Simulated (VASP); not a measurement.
The system is BaTe.

```
Ba Te
1.0
     0.00000    3.41000    3.41000
     3.41000    0.00000    3.41000
     3.41000    3.41000    0.00000
Ba Te
1 1
Direct
  0.00000 0.00000 0.00000
  0.50000 0.50000 0.50000
```

Base run:

```yaml
Program: VASP 6.6.1
Functional: PBE
Potentials_or_basis: VASP PAW PBE potentials, release 64 (Ba_sv, Te)
Cutoff: 520 eV
k_mesh: 14 × 14 × 14
Occupations: fermi-dirac, width 0.05 eV
Spin: no spin polarisation
```

Its results: band gap on the k mesh 1.33 eV (least direct gap 1.71 eV); pressure 4.2 GPa.

Problem. The run is repeated on the same cell with these changes: k mesh from 14 × 14 × 14 to 5 × 5 × 5. What comes out?

Solution. Band gap on the k mesh 1.43 eV (least direct gap 1.81 eV); pressure 4.3 GPa.

Caveats: the cell stands under pressure; spin-orbit coupling is left out, which moves the levels of the heavy elements; an odd mesh through Γ misses points on the zone boundary, where band edges can lie (at least some runs).

Cost: of two timed runs behind this (inputs of 2 atoms), the shorter took 8.8 s of wall time and the longer 62 s, on one MPI rank of AMD EPYC 9R45 (Zen 5). Launch command: `mpirun -np 1 vasp_std > vasp.out`. The hosts were shared, so the times are rough.
